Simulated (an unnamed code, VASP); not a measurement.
# One calculation of NaB12, two programs

```xyz
13
Lattice="0.0000 3.6805 3.6805 3.6805 0.0000 3.6805 3.6805 3.6805 0.0000" Properties=species:S:1:pos:R:3 pbc="T T T"
Na    0.0000    0.0000    0.0000
B     2.4381    4.9230    3.6805
B     4.9230    2.4381    3.6805
B     3.6805    2.4381    4.9230
B     3.6805    2.4381    2.4381
B     4.9230    4.9230    3.6805
B     2.4381    2.4381    3.6805
B     4.9230    3.6805    4.9230
B     4.9230    3.6805    2.4381
B     3.6805    4.9230    4.9230
B     2.4381    3.6805    2.4381
B     2.4381    3.6805    4.9230
B     3.6805    4.9230    2.4381
```

Change from the starting cell: species swapped into the GdB12 type (Fm-3m, No. 225).

Alike in both runs: task relaxation of cell and atoms; functional PBE; k mesh 4 × 4 × 4; occupations gaussian, width 0.1 eV; no spin polarisation.

|  | VASP | unnamed code |
| --- | --- | --- |
| version | VASP 6.6.1 | unnamed code |
| potentials or method | VASP PAW PBE potentials, release 64 (Na_pv, B) | scalar-relativistic, plane waves, PAW |
| plane-wave cutoff (eV) | 600 | 420 |
| valence electrons in the cell | 43 | 45 |

The unnamed code gave:

```
gap on the k mesh at the Fermi level, each at its own relaxed structure (eV)  : none
relaxed volume (Å³/atom)                                                      : 8.03
relaxed length of the cell vector where the two differ most in proportion (Å) : 5.284
```

Task: Estimate VASP's values.

Result: gap on the k mesh at the Fermi level, each at its own relaxed structure (eV): none; relaxed volume (Å³/atom): 8.04; relaxed length of the cell vector where the two differ most in proportion (Å): 5.287.

A gap of «none» marks a metal or a gap that the smearing closes. VASP's potentials hold 43 valence electrons a cell and the unnamed code's 45, so a difference there can come from the potentials and not from the codes.

The k mesh is coarse, so the values compare programs but aren't converged.

Run times:

|  | VASP | unnamed code |
| --- | --- | --- |
| wall time | not given | 7 s |
| run on | 1 core | 1 thread |
| processor | Intel Xeon 6975P-C (Granite Rapids) | Arm Neoverse V2 |
| launch command | `mpirun -np 1 vasp_std > vasp.out` | `dft run input.yaml --threads 1 --pin off --max-ram 2560MiB --backend cpu --events-out ev --progress --plain --runs-dir out` |

Each run was timed once on a shared host, so it is rough. The unnamed code's time covers its whole relaxation, of 4 steps. The unnamed code was a development build.
